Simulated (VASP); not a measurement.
Wanted: the native input for a VASP 6.6.1 run.

```yaml
Task: single point
Functional: r2SCAN
Potentials_or_basis: VASP PAW PBE potentials, release 64 (Cr_pv)
Cutoff: 550 eV
k_mesh: 12 × 12 × 12
Occupations: fermi-dirac, width 0.05 eV
Spin: collinear spin, antiferromagnetic start
Starting_moments: "[3.171, -3.171] μB"
Dipole_correction: no
Further_INCAR_settings: ALGO = Normal; EDIFF = 1e-06; NBANDS = 23
```

Cr:

```
CELL_PARAMETERS angstrom
0.00000 2.41776 2.41776
2.41776 0.00000 2.41776
2.41776 2.41776 0.00000
ATOMIC_POSITIONS crystal
Cr 0.00000 0.00000 0.00000
Cr 0.50000 0.50000 0.50000
```

This isn't the form of Cr at room conditions, which is bcc.

These files were run (other wordings do the same):

POSCAR

```
Cr
1.0
    0.0000000000      2.4177606029      2.4177606029
    2.4177606029      0.0000000000      2.4177606029
    2.4177606029      2.4177606029      0.0000000000
Cr
2
Direct
    1.0000000000      0.0000000000      0.0000000000
    0.5000000000      0.5000000000      0.5000000000
```

INCAR.step1

```
PREC = Accurate
ENCUT = 550
ISMEAR = -1
SIGMA = 0.05
LREAL = False
LASPH = True
NELM = 200
ISPIN = 2
MAGMOM = 3.171 -3.171
LMAXMIX = 4
NBANDS = 23
GGA = PE
ALGO = Normal
EDIFF = 1E-5
LWAVE = True
LCHARG = False
GGA_COMPAT = False
```

INCAR.step2

```
PREC = Accurate
ENCUT = 550
EDIFF = 1E-6
ISMEAR = -1
SIGMA = 0.05
LREAL = False
LASPH = True
NELM = 200
ALGO = Normal
ISIF = 2
LWAVE = False
LCHARG = False
ISPIN = 2
MAGMOM = 3.171 -3.171
LORBIT = 11
LMAXMIX = 4
METAGGA = R2SCAN
LMIXTAU = True
NBANDS = 23
ISTART = 1
GGA_COMPAT = False
```

KPOINTS

```
Automatic mesh
0
Gamma
  12 12 12
```

Potentials or basis: VASP PAW PBE potentials, release 64 (Cr_pv).

The run is started by

```sh
$ cat potpaw_PBE.64/Cr_pv/POTCAR > POTCAR
$ cp INCAR.step1 INCAR
$ mpirun -np 1 vasp_std > vasp.out
$ cp INCAR.step2 INCAR
$ mpirun -np 1 vasp_std > vasp.out
```

Results of the run:

```yaml
Pressure: 9.0 GPa
Band_gap_on_the_k_mesh: zero (filled and empty bands overlap)
Net_moment: 0.00 μB per cell
Site_moments: Cr +3.07, -3.07 μB
Valence_electrons_inside_the_program's_atomic_spheres: Cr 11.20
```

Caveat: the cell stands under pressure; the antiferromagnetic order is the one typed at the start, and another may lie lower; the PAW data sets were made with another functional, which shifts forces and pressure a little.

It took 7.1 min on 1 thread of AMD EPYC 7R13 Processor (Zen 3), with other jobs on the host, peak memory 0.19 GiB.
